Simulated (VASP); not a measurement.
# AlN (I4/mmm) in VASP: single point with HSE06

Aim: the single point of AlN with HSE06.

Everything below comes from runs of VASP 6.6.1. Logs are shortened: lines on timing, memory, paths and dates and some standing lists are left out, and cuts for length are marked.

**1. The cell of the first run**

Symmetry: I4/mmm, No. 139, tetragonal system. Conventional cell: a = 2.855 Å, b = 2.855 Å, c = 4.199 Å, α = 90.00°, β = 90.00°, γ = 90.00°. Within 2.7 Å of Al (site symmetry 4/mmm) lie 6 N at 2.02 to 2.10 Å. Within 2.7 Å of N (site symmetry 4/mmm) lie 6 Al at 2.02 to 2.10 Å.

**2. Single point, HSE06 (uniaxial z strain +4.0%)**

Contents of POSCAR:

```
AlN
1.0
    0.0000000000      2.0188684521      2.0996231902
    2.0188684521      0.0000000000      2.0996231902
    2.0188684521      2.0188684521      0.0000000000
Al N
1 1
Direct
    0.0000000000      0.0000000000      0.0000000000
    0.5000000000      0.5000000000      0.5000000000
```

Contents of INCAR.step1:

```
SYSTEM = AlN
PREC = Accurate
ENCUT = 520
EDIFF = 1E-5
ISMEAR = 0
SIGMA = 0.01
LREAL = .FALSE.
LASPH = .TRUE.
NELM = 60
ALGO = Normal
ISIF = 2
LWAVE = .TRUE.
LCHARG = .FALSE.
NBANDS = 11
GGA = PE
```

Contents of INCAR.step2:

```
SYSTEM = AlN
PREC = Accurate
ENCUT = 520
EDIFF = 1E-7
ISMEAR = 0
SIGMA = 0.01
LREAL = .FALSE.
LASPH = .TRUE.
NELM = 60
ALGO = Normal
ISIF = 2
LWAVE = .FALSE.
LCHARG = .FALSE.
GGA = PE
LHFCALC = .TRUE.
HFSCREEN = 0.2079
PRECFOCK = Normal
NBANDS = 11
ISTART = 1
```

Contents of KPOINTS:

```
regular mesh
0
G
  8 8 8
  0 0 0
```

Potentials or basis: VASP PAW PBE potentials, release 64 (Al, N).

The run is started by

```
> cat potpaw_PBE.64/Al/POTCAR potpaw_PBE.64/N/POTCAR > POTCAR
> cp INCAR.step1 INCAR
> mpirun -np 1 vasp_std > vasp.out
> cp INCAR.step2 INCAR
> mpirun -np 1 vasp_std > vasp.out
```

OUTCAR:

```text
SYSTEM = AlN
   PREC = Accurate
   ENCUT = 520
   EDIFF = 1E-7
   ISMEAR = 0
   LREAL = .FALSE.
   LASPH = .TRUE.
   NELM = 60
   ISIF = 2
   GGA = PE
   LHFCALC = .TRUE.
   HFSCREEN = 0.2079
   PRECFOCK = Normal
   ISTART = 1

 ion  position               nearest neighbor table
   1  0.000  0.000  0.000-   2 2.02   2 2.02   2 2.02   2 2.02   2 2.10   2 2.10
   2  0.500  0.500  0.500-   1 2.02   1 2.02   1 2.02   1 2.02   1 2.10   1 2.10

  LATTYP: Found a body centered tetragonal cell.
 ALAT       =     2.8551111456
 C/A-ratio  =     1.4707821049

  Lattice vectors:

 A1 = (  -2.0188684521,   0.0000000000,   2.0996231902)
 A2 = (   2.0188684521,   0.0000000000,   2.0996231902)
 A3 = (   0.0000000000,   2.0188684521,  -2.0996231902)

Analysis of symmetry for initial positions (statically):
=====================================================================
 Subroutine PRICEL returns:
 Original cell was already a primitive cell.

 Routine SETGRP: Setting up the symmetry group for a
 body centered tetragonal supercell.

 Subroutine GETGRP returns: Found 16 space group operations
 (whereof 16 operations were pure point group operations)
 out of a pool of 16 trial point group operations.

The static configuration has the point symmetry D_4h.

Analysis of symmetry for dynamics (positions and initial velocities):
=====================================================================
 Subroutine PRICEL returns:
 Original cell was already a primitive cell.

 Routine SETGRP: Setting up the symmetry group for a
 body centered tetragonal supercell.

 Subroutine GETGRP returns: Found 16 space group operations
 (whereof 16 operations were pure point group operations)
 out of a pool of 16 trial point group operations.

The dynamic configuration has the point symmetry D_4h.

 Subroutine INISYM returns: Found 16 space group operations
 (whereof 16 operations are pure point group operations),
 and found     1 'primitive' translations

----------------------------------------------------------------------------------------

                                     Primitive cell

  volume of cell :      17.1154

  direct lattice vectors                    reciprocal lattice vectors
     0.000000000  2.018868452  2.099623190    -0.247663487  0.247663487  0.238137968
     2.018868452  0.000000000  2.099623190     0.247663487 -0.247663487  0.238137968
[... 100 lines left out ...]
   ISMEAR =     0;   SIGMA  =   0.01  broadening in eV -4-tet -1-fermi 0-gaus
   EFERMI_NEDOS =   21; number of points for ismear=-14 and -15
   IALGO  =     38    algorithm
   IMIX   =      1    mixing-type and parameters
     AMIX     =   0.40;   BMIX     =  1.00
     AMIX_MAG =   1.60;   BMIX_MAG =  1.00
  volume/ion in A,a.u.               =       8.56        57.75
  Fermi-wavevector in a.u.,A,eV,Ry     =   1.270503  2.400903 21.962223  1.614178
  Thomas-Fermi vector in A             =   2.403487
   LORBIT       =      0    0 simple, 1 ext, 2 COOP (PROOUT), +10 PAW based schemes
   GGA     = PE    functional components
   LHFCALC =     T    Hartree Fock is set to
   PRECFOCK=normal    Normal, Fast or Accurate (Low or Medium for compatibility)
   ENCUT4O =  -1.0   cutoff for four orbital integrals eV
   NKREDX  =     1    reduce k-point grid by
   NKREDY  =     1    reduce k-point grid by
   NKREDZ  =     1    reduce k-point grid by
   AEXX    =    0.2500 exact exchange contribution
   HFSCREEN=    0.2079 screening length (either q_TF or 0.3 A-1)
   HFSCREENC=   0.2079 screening length for correlation (either q_TF or 0.3 A-1)
   ENCUTFOCK=  -1.0 apply spherical cutoff to Coloumb kernel
   IVDW    =     0    specifies the selected vdW correction
   LEPSILON=     F    determine dielectric tensor
   LRPA    =     F    only Hartree local field effects (RPA)
 non-spin polarized calculation
 Gauss-broadening in eV      SIGMA  =   0.01
  energy-cutoff  :      520.00
  volume of cell :       17.12
 maximum number of plane-waves:       479
 NGX is ok and might be reduce to    24

 number of electron       8.0000000 magnetization

 Free energy of the ion-electron system (eV)
  ---------------------------------------------------
  ext. energy  EPLUGINS =         0.00000000
  ---------------------------------------------------
  free energy    TOTEN  =       -17.09588924 eV

  energy without entropy =      -17.09588924  energy(sigma->0) =      -17.09588924

 E-fermi :   8.9718     XC(G=0):  -9.9288

 val. band max:        8.8756484208   @ k =   0.0000   0.0000   0.0000
 cond. band min:      14.1652660359   @ k =   0.5000   0.0000   0.5000
 fundamental gap:      5.2896176151
 Fermi energy:         8.9718422723

 k-point     1 :       0.0000    0.0000    0.0000
  band No.  band energies     occupation
      1     -10.2310      2.00000
      2       8.5548      2.00000
      3       8.5548      2.00000
      4       8.8756      2.00000
      5      15.2930      0.00000
      6      22.0000      0.00000
      7      22.5294      0.00000
      8      22.5294      0.00000
      9      27.4422      0.00000
     10      27.4668      0.00000
     11      27.8584      0.00000
[... 309 lines left out ...]
 k-point    24 :       0.3750   -0.0000    0.1250
  band No.  band energies     occupation
      1      -7.8349      2.00000
      2       2.1795      2.00000
      3       7.0551      2.00000
      4       7.2194      2.00000
      5      17.0853      0.00000
      6      20.3947      0.00000
      7      21.3170      0.00000
      8      22.4999      0.00000
      9      26.6292      0.00000
     10      29.2905      0.00000
     11      30.2837      0.00000

 [... further k-points ...]

------------------------ aborting loop because EDIFF is reached ----------------------------------------

  FORCE on cell =-STRESS in cart. coord.  units (eV):
  Direction    XX          YY          ZZ          XY          YZ          ZX
  --------------------------------------------------------------------------------------
  -------------------------------------------------------------------------------------
  Total       -0.8619821     -0.8619821     -1.7165246      0.0000000      0.0000000      0.0000000
  in kB      -80.6903197    -80.6903197   -160.6842182      0.0000000      0.0000000      0.0000000
  external PRESSURE =    -107.3549525 kB  Pullay stress =       0.0000000 kB

 VOLUME and BASIS-vectors are now :
 -----------------------------------------------------------------------------
  energy-cutoff  :      520.00
  volume of cell :       17.12
      direct lattice vectors                 reciprocal lattice vectors
     0.000000000  2.018868452  2.099623190    -0.247663487  0.247663487  0.238137968
     2.018868452  0.000000000  2.099623190     0.247663487 -0.247663487  0.238137968
     2.018868452  2.018868452  0.000000000     0.247663487  0.247663487 -0.238137968

 POSITION                                       TOTAL-FORCE (eV/Angst)
 -----------------------------------------------------------------------------------
      0.00000      0.00000      0.00000         0.000000      0.000000     -0.000000
      2.01887      2.01887      2.09962         0.000000      0.000000      0.000000
 -----------------------------------------------------------------------------------
    total drift:                               -0.000006     -0.000002     -0.000031

  FREE ENERGIE OF THE ION-ELECTRON SYSTEM (eV)
  ---------------------------------------------------
  free  energy   TOTEN  =       -17.0958892364 eV

  energy  without entropy=      -17.0958892364  energy(sigma->0) =      -17.09588924
```

OUTCAR.step1:

```text
SYSTEM = AlN
   PREC = Accurate
   ENCUT = 520
   EDIFF = 1E-5
   ISMEAR = 0
   LREAL = .FALSE.
   LASPH = .TRUE.
[... 559 lines left out ...]
      0.00000      0.00000      0.00000         0.000000     -0.000000      0.000000
      2.01887      2.01887      2.09962        -0.000000      0.000000      0.000000
 -----------------------------------------------------------------------------------
    total drift:                               -0.000000     -0.000000      0.000000

  FREE ENERGIE OF THE ION-ELECTRON SYSTEM (eV)
  ---------------------------------------------------
  free  energy   TOTEN  =       -14.5302744936 eV

  energy  without entropy=      -14.5302744936  energy(sigma->0) =      -14.53027449
```

It took 1.8 h on 1 thread of Intel Xeon 8259CL, shared host; peak memory 0.26 GiB.

Results:

```
Free energy            : -17.0959 eV
Pressure               : -10.7 GPa
Band gap on the k mesh : 5.29 eV (least direct gap 6.42 eV)
```

Levels at points of the mesh, in eV from the valence-band top:
```csv
k point,band 1,band 2,band 3,band 4,band 5,band 6,band 7,band 8
"(0.00, 0.00, 0.00)",-19.11,-0.32,-0.32,0.00,6.42,13.12,13.65,13.65
"(0.50, 0.00, 0.00)",-15.78,-8.98,-1.39,-1.23,7.03,11.73,12.54,14.72
"(0.50, 0.50, 0.00)",-15.02,-8.08,-2.98,-2.98,5.68,6.71,15.24,18.98
"(0.50, 0.00, 0.50)",-14.67,-7.93,-3.54,-2.97,5.29,6.33,15.73,17.89
```

Caveat: the cell differs from its parent crystal (uniaxial z strain +4.0%); the stress differs along the axes, from -16 to -8 GPa; the structure was generated, so it needn't be the stable form of AlN; the PAW data sets were made with another functional, which shifts forces and pressure a little.
